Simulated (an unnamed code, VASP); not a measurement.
## HC4 in VASP and in the unnamed code

Contents of INCAR:

```
SYSTEM = HC4
  PREC = Accurate
  ENCUT = 520
  EDIFF = 1E-7
  ISMEAR = 0
  SIGMA = 0.1
  LREAL = .False.
  LASPH = .True.
  NELM = 80
  ALGO = Normal
  ISIF = 2
  LWAVE = .False.
  LCHARG = .True.
  LDIPOL = .True.
  IDIPOL = 3
  DIPOL = 0.5 0.5 0.234
  GGA = PE
  IVDW = 12
  LELF = .True.
  LVHAR = .True.
  LVACPOTAV = .True.
  NBANDS = 28
```

File KPOINTS:

```
Automatic mesh
0
Gamma
  6 6 1
  0 0 0
```

File POSCAR:

```
HC4
1.0
    4.9314011428      0.0000000001      0.0000000000
   -2.4657005715      4.2707186659      0.0000000000
    0.0000000000      0.0000000000     18.0000000000
C H
8 2
Direct
    0.1666666667      0.3333333333      0.2222222222
    0.1666666667      0.8333333333      0.2222222222
    0.6666666667      0.3333333333      0.2222222222
    0.6666666667      0.8333333333      0.2222222222
    0.3333333333      0.1666666667      0.2222222222
    0.3333333333      0.6666666667      0.2222222222
    0.8333333333      0.1666666667      0.2222222222
    0.8333333333      0.6666666667      0.2222222222
    0.1568211181      0.1568221095      0.2827777778
    0.3431788819      0.3431778905      0.2827777778
```

Input for the unnamed code:

```yaml
crystal:
  lattice:
    - [4.9314011428, 1.0e-10, 0.0]
    - [-2.4657005715, 4.2707186659, 0.0]
    - [0.0, 0.0, 18.0]
  atoms:
    - { symbol: C, position: [0.1666666667, 0.3333333333, 0.2222222222] }
    - { symbol: C, position: [0.1666666667, 0.8333333333, 0.2222222222] }
    - { symbol: C, position: [0.6666666667, 0.3333333333, 0.2222222222] }
    - { symbol: C, position: [0.6666666667, 0.8333333333, 0.2222222222] }
    - { symbol: C, position: [0.3333333333, 0.1666666667, 0.2222222222] }
    - { symbol: C, position: [0.3333333333, 0.6666666667, 0.2222222222] }
    - { symbol: C, position: [0.8333333333, 0.1666666667, 0.2222222222] }
    - { symbol: C, position: [0.8333333333, 0.6666666667, 0.2222222222] }
    - { symbol: H, position: [0.1568211181, 0.1568221095, 0.2827777778] }
    - { symbol: H, position: [0.3431788819, 0.3431778905, 0.2827777778] }
basis:
  ecutwfc: 420
kpoints:
  mp_grid: { grid: [6, 6, 1] }
hamiltonian:
  xc: pbe
  pseudopotentials: { kind: paw, paw: { folder: soft_1 } }
  dispersion: d3bj
scf:
  occupations: { method: gaussian, width: 0.1 }
output:
  forces: true
  eigenvalues: true
efield:
  axis: 3
  dipole_correction: true
  ramp_width: 0.04
```

Alike in both runs: task single point; functional PBE; dispersion D3(BJ); k mesh 6 × 6 × 1; occupations gaussian, width 0.1 eV; no spin polarisation.

```csv
,VASP,unnamed code
version,VASP 6.6.1,unnamed code
potentials or method,"VASP PAW PBE potentials, release 64 (C, H)","scalar-relativistic, plane waves, PAW"
plane-wave cutoff (eV),520,420
valence electrons in the cell,34,34
```

|  | VASP | unnamed code | unnamed code less VASP |
| --- | --- | --- | --- |
| gap on the k mesh at the Fermi level (eV) | none | none | - |
| rms of the force components (eV/Å) | 1.776 | 1.775 | -0.0006 |
| work function, face that differs most (eV) | 3.18 | 3.18 | +0.003 |

Atom by atom the forces differ by 0.008 eV/Å (rms over components). A gap of «none» marks a metal or a gap that the smearing closes. The unnamed code's warnings: structure snapped to symmetry.

How long it took:

- unnamed code: 13 s of wall time on 1 thread of an Arm Neoverse V2, started by `dft run input.yaml --threads 1 --pin off --max-ram 3072MiB --backend cpu --events-out ev --progress --plain --runs-dir out`.

Each time is that of a single run on a host shared with other jobs, which can slow it. A run may also have computed things that aren't shown. The unnamed code was a development build. These times show the scale of the cost.
